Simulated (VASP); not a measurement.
# SnSe2 (P-3m1) in VASP: settings compared, part 2 of 2

VASP 6.6.1. Earlier steps stand in the parts before.

**3. Single point, HSE06**

File POSCAR:

```
SnSe2
1.0
    3.8110000000      0.0000000000      0.0000000000
   -1.9055000000      3.3004228138      0.0000000000
    0.0000000000      0.0000000000      6.1360000000
Sn Se
1 2
Direct
    0.0000000000      0.0000000000      0.0000000000
    0.6666666667      0.3333333333      0.7510000000
    0.3333333333      0.6666666667      0.2490000000
```

File INCAR.step1:

```
  PREC = Accurate
  ENCUT = 400
  EDIFF = 1E-5
  ISMEAR = 0
  SIGMA = 0.01
  LREAL = F
  LASPH = T
  NELM = 120
  ALGO = Normal
  ISIF = 2
  LWAVE = T
  LCHARG = F
  NBANDS = 20
  GGA = PE
  GGA_COMPAT = F
  KPAR = 4
```

File INCAR.step2:

```
  PREC = Accurate
  ENCUT = 400
  EDIFF = 1E-6
  ISMEAR = 0
  SIGMA = 0.01
  LREAL = F
  LASPH = T
  NELM = 120
  ALGO = Normal
  ISIF = 2
  LWAVE = F
  LCHARG = F
  GGA = PE
  LHFCALC = T
  HFSCREEN = 0.2079
  PRECFOCK = Normal
  NBANDS = 20
  ISTART = 1
  GGA_COMPAT = F
  KPAR = 4
```

File KPOINTS:

```
Automatic mesh
0
Gamma
  6 6 4
```

Potentials or basis: VASP PAW PBE potentials, release 64 (Sn_d, Se).

The run is started by

```console
$ cat potpaw_PBE.64/Sn_d/POTCAR potpaw_PBE.64/Se/POTCAR > POTCAR
$ cp INCAR.step1 INCAR
$ mpirun -np 4 vasp_std > vasp.out
$ cp INCAR.step2 INCAR
$ mpirun -np 4 vasp_std > vasp.out
```

OUTCAR:

```text
PREC = Accurate
   ENCUT = 400
   EDIFF = 1E-6
   ISMEAR = 0
   LREAL = F
   LASPH = T
   NELM = 120
   ISIF = 2
   GGA = PE
   LHFCALC = T
   HFSCREEN = 0.2079
   PRECFOCK = Normal
   ISTART = 1

 ion  position               nearest neighbor table
   1  0.000  0.000  0.000-   2 2.68   3 2.68   3 2.68   2 2.68   2 2.68   3 2.68
   2  0.667  0.333  0.751-   1 2.68   1 2.68   1 2.68
   3  0.333  0.667  0.249-   1 2.68   1 2.68   1 2.68

  LATTYP: Found a hexagonal cell.
 ALAT       =     3.8110000000
 C/A-ratio  =     1.6100760955

  Lattice vectors:

 A1 = (   3.8110000000,   0.0000000000,   0.0000000000)
 A2 = (  -1.9055000000,   3.3004228138,   0.0000000000)
 A3 = (   0.0000000000,   0.0000000000,   6.1360000000)

Analysis of symmetry for initial positions (statically):
=====================================================================
 Subroutine PRICEL returns:
 Original cell was already a primitive cell.

 Routine SETGRP: Setting up the symmetry group for a
 hexagonal supercell.

 Subroutine GETGRP returns: Found 12 space group operations
 (whereof 12 operations were pure point group operations)
 out of a pool of 24 trial point group operations.

The static configuration has the point symmetry D_3d.

Analysis of symmetry for dynamics (positions and initial velocities):
=====================================================================
 Subroutine PRICEL returns:
 Original cell was already a primitive cell.

 Routine SETGRP: Setting up the symmetry group for a
 hexagonal supercell.

 Subroutine GETGRP returns: Found 12 space group operations
 (whereof 12 operations were pure point group operations)
[... 122 lines left out ...]
     AMIX     =   0.40;   BMIX     =  1.00
     AMIX_MAG =   1.60;   BMIX_MAG =  1.00
  volume/ion in A,a.u.               =      25.73       173.61
  Fermi-wavevector in a.u.,A,eV,Ry     =   1.139116  2.152617 17.654722  1.297585
  Thomas-Fermi vector in A             =   2.275820
   LORBIT       =      0    0 simple, 1 ext, 2 COOP (PROOUT), +10 PAW based schemes
   GGA     = PE    functional components
   LHFCALC =     T    Hartree Fock is set to
   PRECFOCK=normal    Normal, Fast or Accurate (Low or Medium for compatibility)
   ENCUT4O =  -1.0   cutoff for four orbital integrals eV
   NKREDX  =     1    reduce k-point grid by
   NKREDY  =     1    reduce k-point grid by
   NKREDZ  =     1    reduce k-point grid by
   AEXX    =    0.2500 exact exchange contribution
   HFSCREEN=    0.2079 screening length (either q_TF or 0.3 A-1)
   HFSCREENC=   0.2079 screening length for correlation (either q_TF or 0.3 A-1)
   ENCUTFOCK=  -1.0 apply spherical cutoff to Coloumb kernel
   IVDW    =     0    specifies the selected vdW correction
   LEPSILON=     F    determine dielectric tensor
   LRPA    =     F    only Hartree local field effects (RPA)
 non-spin polarized calculation
 Gauss-broadening in eV      SIGMA  =   0.01
  energy-cutoff  :      400.00
  volume of cell :       77.18
 maximum number of plane-waves:      1422
 NGX is ok and might be reduce to    28

 number of electron      26.0000016 magnetization

 Free energy of the ion-electron system (eV)
  ---------------------------------------------------
  ext. energy  EPLUGINS =         0.00000000
  ---------------------------------------------------
  free energy    TOTEN  =       -14.52122663 eV

  energy without entropy =      -14.52122663  energy(sigma->0) =      -14.52122663

 E-fermi :   3.6787     XC(G=0):  -7.8583

 val. band max:        3.5839356050   @ k =   0.0000   0.0000   0.0000
 cond. band min:       5.1185764274   @ k =   0.5000   0.0000   0.2500
 fundamental gap:      1.5346408224
 Fermi energy:         3.6786815167

 k-point     1 :       0.0000    0.0000    0.0000
  band No.  band energies     occupation
      1     -19.6917      2.00000
      2     -19.6917      2.00000
      3     -19.6346      2.00000
      4     -19.6195      2.00000
      5     -19.6195      2.00000
      6     -11.7010      2.00000
[... 541 lines left out ...]
     19      13.6668      0.00000
     20      13.7383      0.00000

------------------------ aborting loop because EDIFF is reached ----------------------------------------

  FORCE on cell =-STRESS in cart. coord.  units (eV):
  Direction    XX          YY          ZZ          XY          YZ          ZX
  --------------------------------------------------------------------------------------
  -------------------------------------------------------------------------------------
  Total        1.0146785      1.0146785      1.7264637     -0.0000000      0.0000000     -0.0000000
  in kB       21.0642084     21.0642084     35.8405068     -0.0000000      0.0000000     -0.0000000
  external PRESSURE =      25.9896412 kB  Pullay stress =       0.0000000 kB

 VOLUME and BASIS-vectors are now :
 -----------------------------------------------------------------------------
  energy-cutoff  :      400.00
  volume of cell :       77.18
      direct lattice vectors                 reciprocal lattice vectors
     3.811000000  0.000000000  0.000000000     0.262398321  0.151495741  0.000000000
    -1.905500000  3.300422814  0.000000000     0.000000000  0.302991482  0.000000000
     0.000000000  0.000000000  6.136000000     0.000000000  0.000000000  0.162972621

 POSITION                                       TOTAL-FORCE (eV/Angst)
 -----------------------------------------------------------------------------------
      0.00000      0.00000      0.00000        -0.000000      0.000000      0.000000
      1.90550      1.10014      4.60814         0.000000     -0.000000     -0.315112
     -0.00000      2.20028      1.52786        -0.000000      0.000000      0.315112
 -----------------------------------------------------------------------------------
    total drift:                               -0.000000      0.000000      0.000001

  FREE ENERGIE OF THE ION-ELECTRON SYSTEM (eV)
  ---------------------------------------------------
  free  energy   TOTEN  =       -14.5212266334 eV

  energy  without entropy=      -14.5212266334  energy(sigma->0) =      -14.52122663
```

OSZICAR.step1:

```text
N       E                     dE             d eps       ncg     rms          rms(c)
DAV:   1     0.180736081791E+03    0.18074E+03   -0.10495E+04  1000   0.123E+03
DAV:   2     0.827901669522E+01   -0.17246E+03   -0.16620E+03  1016   0.344E+02
DAV:   3    -0.113812877217E+02   -0.19660E+02   -0.19312E+02  1168   0.105E+02
DAV:   4    -0.119981671763E+02   -0.61688E+00   -0.61618E+00  1136   0.200E+01
DAV:   5    -0.120141626084E+02   -0.15995E-01   -0.15995E-01  1320   0.328E+00    0.524E+00
DAV:   6    -0.117576192868E+02    0.25654E+00   -0.49484E-01  1464   0.749E+00    0.339E+00
DAV:   7    -0.117368541699E+02    0.20765E-01   -0.17047E-01  1152   0.263E+00    0.102E+00
DAV:   8    -0.117366164734E+02    0.23770E-03   -0.13059E-02  1244   0.116E+00    0.290E-01
DAV:   9    -0.117371286089E+02   -0.51214E-03   -0.15798E-03  1112   0.292E-01    0.885E-02
DAV:  10    -0.117371361012E+02   -0.74923E-05   -0.11067E-04  1252   0.737E-02    0.345E-02
DAV:  11    -0.117371683633E+02   -0.32262E-04   -0.42715E-05  1076   0.359E-02    0.658E-03
DAV:  12    -0.117371691607E+02   -0.79737E-06   -0.19789E-06   736   0.106E-02
   1 F= -.11737169E+02 E0= -.11737169E+02  d E =-.183922E-23
```

Wall time 25 min (4 MPI ranks of Oxide Virtual Turin-like, shared host); peak memory 0.27 GiB.

What came out:

```yaml
Free_energy: -14.5212 eV
Pressure: 2.6 GPa
Largest_force: 0.315 eV/Å
Band_gap_on_the_k_mesh: 1.53 eV (least direct gap 1.91 eV)
```

Forces on the atoms (eV/Å):
```
Sn   0.000  0.000  0.000
Se   0.000  0.000 -0.315
Se   0.000  0.000  0.315
```

Stress tensor (GPa, compression positive):
```
2.11 0.00 0.00
0.00 2.11 0.00
0.00 0.00 3.58
```

Caveat: the PAW data sets were made with another functional, which shifts forces and pressure a little; spin-orbit coupling is left out, which moves the levels of the heavy elements; this functional lacks dispersion, which binds layers or chains, so the pressure and a relaxed spacing across them are unreliable. A k mesh can miss the band edges.
